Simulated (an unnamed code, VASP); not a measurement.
## One calculation of SiO2, two programs

```
Si O
1.0
     5.14273   -5.99698    0.00000
     5.14273    5.99698    0.00000
     0.00000    0.00000   10.06612
Si O
10 20
Direct
  0.82108 0.39116 0.34897
  0.60884 0.17892 0.15103
  0.39116 0.82108 0.15103
  0.17892 0.60884 0.34897
  0.17892 0.60884 0.65103
  0.39116 0.82108 0.84897
  0.60884 0.17892 0.84897
  0.82108 0.39116 0.65103
  0.50000 0.50000 0.25000
  0.50000 0.50000 0.75000
  0.67043 0.50964 0.34067
  0.49036 0.32957 0.15933
  0.50964 0.67043 0.15933
  0.32957 0.49036 0.34067
  0.32957 0.49036 0.65933
  0.50964 0.67043 0.84067
  0.49036 0.32957 0.84067
  0.67043 0.50964 0.65933
  0.83780 0.32658 0.50000
  0.67342 0.16220 0.00000
  0.32658 0.83780 0.00000
  0.16220 0.67342 0.50000
  0.77057 0.22943 0.25000
  0.22943 0.77057 0.25000
  0.22943 0.77057 0.75000
  0.77057 0.22943 0.75000
  0.00000 0.50000 0.30209
  0.50000 0.00000 0.19791
  0.00000 0.50000 0.69791
  0.50000 0.00000 0.80209
```

Alike in both runs: task electric field gradients; functional PBE; k mesh 3 × 3 × 3; occupations fermi-dirac, width 0.02 eV; no spin polarisation.

|  | VASP | unnamed code |
| --- | --- | --- |
| version | VASP 6.6.1 | unnamed code |
| potentials or method | VASP PAW PBE potentials, release 64 (Si, O) | plane-wave PAW, scalar-relativistic |
| plane-wave cutoff (eV) | 520 | 420 |
| valence electrons in the cell | 160 | 160 |

```csv
,VASP,unnamed code,unnamed code less VASP
gap on the k mesh at the Fermi level (eV),5.80,5.80,-0.003
pressure (GPa),3.2,3.0,-0.13
"traceless stress, the component that is largest in VASP (GPa)",0.08,0.08,-0.001
rms of the force components (eV/Å),0.196,0.200,+0.0031
size of Vzz on the site where it differs most (V/Å²),88.9,93.3,+4.37
```

Atom by atom the forces differ by 0.014 eV/Å (rms over components). The unnamed code's warnings: xc potential rough in thin density.

Cost of the runs:

- unnamed code: 95 s of wall time on 1 thread (processor not recorded), started by `dft run input.yaml --threads 1 --pin off --max-ram 2560MiB --backend cpu --events-out ev --progress --plain --runs-dir out`.

Each time is that of a single run on a host shared with other jobs, which can slow it. A time includes anything else that the run computed. The unnamed code was a development build.
